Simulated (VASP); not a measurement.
Y5Tl2ZnSn: relaxation of cell and atoms with PBE

Crystal: Y5Tl2ZnSn.

```
Y Zn Tl Sn
1.0
     4.64296    0.00000    0.00000
     0.00000    4.64296    0.00000
     0.00000    0.00000    9.09843
Y Zn Tl Sn
5 1 2 1
Cartesian
  0.0000 0.0000 0.0000
  0.0000 2.3215 6.3000
  2.3215 0.0000 6.3000
  0.0000 2.3215 2.7984
  2.3215 0.0000 2.7984
  2.3215 2.3215 4.5492
  0.0000 0.0000 6.7282
  0.0000 0.0000 2.3702
  2.3215 2.3215 0.0000
```

The cell was generated, and may not be a known phase.

```json
{"Program": "VASP 6.6.1", "Task": "relaxation of cell and atoms", "Functional": "PBE", "Potentials or basis": "VASP PAW PBE potentials, release 64 (Y_sv, Zn, Tl_d, Sn_d)", "Cutoff": "600 eV", "k mesh": "4 × 4 × 2", "Occupations": "gaussian, width 0.1 eV", "Spin": "no spin polarisation", "Dipole correction": "no", "Further INCAR settings": "ALGO = Normal; EDIFF = 1e-07; IBRION = 2; EDIFFG = -0.04; NSW = 90; ISIF = 3"}
```

| Item | Value |
| --- | --- |
| Relaxed volume | 31.51 Å³/atom |
| Relaxed cell | a = 5.659 Å, b = 5.659 Å, c = 8.856 Å, α = 90.00°, β = 90.00°, γ = 90.00° |
| Space group after relaxing (to 0.1 Å) | P4/mmm (No. 123) |
| Energy gained by relaxing | 2205.5 meV/atom |
| Ionic steps | 40 |
| Pressure after relaxing | 0.0 GPa |
| Largest force after relaxing | 0.007 eV/Å |
| Band gap on the k mesh | zero (an odd number of electrons rules out a gap without spin polarisation) |

Forces in eV/Å, atoms in the order of the input:
```
Y    0.000  0.000  0.000
Y    0.000  0.000 -0.001
Y    0.000  0.000 -0.001
Y    0.000  0.000  0.001
Y    0.000  0.000  0.001
Zn   0.000  0.000  0.000
Tl   0.000  0.000  0.007
Tl   0.000  0.000 -0.007
Sn   0.000  0.000  0.000
```

Stress tensor (GPa, compression positive):
```
-0.08  0.00  0.00
 0.00 -0.08  0.00
 0.00  0.00  0.02
```

The path:
| step | energy change (eV) | largest force (eV/Å) | pressure (GPa) | volume (Å³) |
| --- | --- | --- | --- | --- |
| 1 | 0.0000 | 2.2173 | 58.23 | 196.14 |
| 2 | -10.6528 | 0.2897 | -6.51 | 514.23 |
| 3 | -16.5450 | 0.9959 | -0.66 | 330.81 |
| 4 | -16.5469 | 1.0113 | -0.29 | 327.66 |
| 5 | -16.7208 | 1.1223 | -0.27 | 324.63 |
| 6 | -17.2080 | 1.5491 | -0.11 | 315.06 |
| 7 | -17.1503 | 2.2384 | 1.16 | 293.79 |
| 8 | -17.3908 | 2.0814 | 0.34 | 306.16 |
| 9 | -17.3998 | 2.2108 | 0.53 | 302.48 |
| 10 | -17.4607 | 2.0998 | 0.47 | 301.75 |
| 11 | -17.6104 | 1.7533 | 0.34 | 299.55 |
| 12 | -17.7068 | 1.9592 | 0.35 | 295.04 |
| 13 | -17.8930 | 1.7955 | 0.22 | 295.12 |
| 14 | -18.2652 | 1.3600 | -0.08 | 295.31 |
| 15 | -18.3219 | 1.7685 | -0.22 | 295.46 |
| 16 | -18.3953 | 1.1308 | -0.24 | 295.44 |
| 17 | -18.5300 | 0.9650 | -0.32 | 294.62 |
| 18 | -18.8516 | 0.6280 | -0.44 | 292.14 |
| 19 | -19.1061 | 0.8149 | -0.13 | 287.06 |
| 20 | -19.2089 | 0.5046 | -0.01 | 284.72 |
| 21 | -19.3893 | 0.3428 | 0.54 | 278.53 |
| 22 | -19.3055 | 3.3745 | 3.01 | 266.10 |
| 23 | -19.4546 | 0.9492 | 1.08 | 274.94 |
| 24 | -19.4665 | 1.5899 | 1.61 | 272.05 |
| 25 | -19.5042 | 1.5722 | 1.56 | 272.28 |
| 26 | -19.6026 | 1.5199 | 1.38 | 272.96 |
| 27 | -19.6967 | 1.4002 | 1.21 | 274.17 |
| 28 | -19.7531 | 0.9701 | 0.77 | 276.46 |
| 29 | -19.8067 | 0.1763 | -0.13 | 282.12 |
| 30 | -19.8146 | 0.1536 | -0.07 | 281.87 |
| 31 | -19.8318 | 0.1155 | 0.10 | 281.09 |
| 32 | -19.8302 | 0.1253 | 0.54 | 279.44 |
| 33 | -19.8377 | 0.0943 | 0.29 | 280.36 |
| 34 | -19.8411 | 0.0902 | 0.03 | 282.11 |
| 35 | -19.8417 | 0.0880 | -0.12 | 283.16 |
| 36 | -19.8438 | 0.0745 | -0.10 | 283.14 |
| 37 | -19.8477 | 0.0717 | -0.01 | 283.08 |
| 38 | -19.8447 | 0.1735 | 0.16 | 282.96 |
| 39 | -19.8484 | 0.1022 | 0.04 | 283.05 |
| 40 | -19.8494 | 0.0071 | -0.05 | 283.56 |

Final structure:
```yaml
crystal:
  lattice:
    - [5.65854, 0.00000, 0.00000]
    - [0.00000, 5.65854, 0.00000]
    - [0.00000, 0.00000, 8.85595]
  atoms:
    - { symbol: Y, position: [0.00000, 0.00000, 0.00000] }
    - { symbol: Y, position: [0.00000, 0.50000, 0.78486] }
    - { symbol: Y, position: [0.50000, 0.00000, 0.78486] }
    - { symbol: Y, position: [0.00000, 0.50000, 0.21515] }
    - { symbol: Y, position: [0.50000, 0.00000, 0.21515] }
    - { symbol: Zn, position: [0.50000, 0.50000, 0.50000] }
    - { symbol: Tl, position: [0.00000, 0.00000, 0.65608] }
    - { symbol: Tl, position: [0.00000, 0.00000, 0.34392] }
    - { symbol: Sn, position: [0.50000, 0.50000, 0.00000] }
```

Levels at points of the mesh, in eV from the Fermi level:
```
           k point  band 50  band 51  band 52  band 53  band 54  band 55  band 56  band 57
(0.00, 0.00, 0.00)    -1.10    -0.99    -0.82    -0.67     0.28     0.28     0.29     0.43
(0.50, 0.00, 0.00)    -0.96    -0.60    -0.37     0.07     0.20     0.36     0.38     0.63
(0.50, 0.50, 0.00)    -1.25    -1.23    -1.23    -0.18     0.31     0.33     0.33     0.41
(0.00, 0.00, 0.50)    -0.99    -0.87    -0.66    -0.50     0.17     0.26     0.31     0.31
(0.50, 0.00, 0.50)    -1.06    -1.03    -0.36    -0.12    -0.05     0.26     0.31     0.35
(0.50, 0.50, 0.50)    -0.84    -0.35    -0.35    -0.34    -0.17     0.04     0.04     0.33
```

Wall time 97 min on 1 thread of Intel(R) Xeon(R) Platinum 8488C (Sapphire Rapids), with other jobs on the host, peak memory 0.53 GiB.

Caveat: the volume moved by over 15 % at a fixed basis, so the end points are rough; spin-orbit coupling is left out, which moves the levels of the heavy elements.
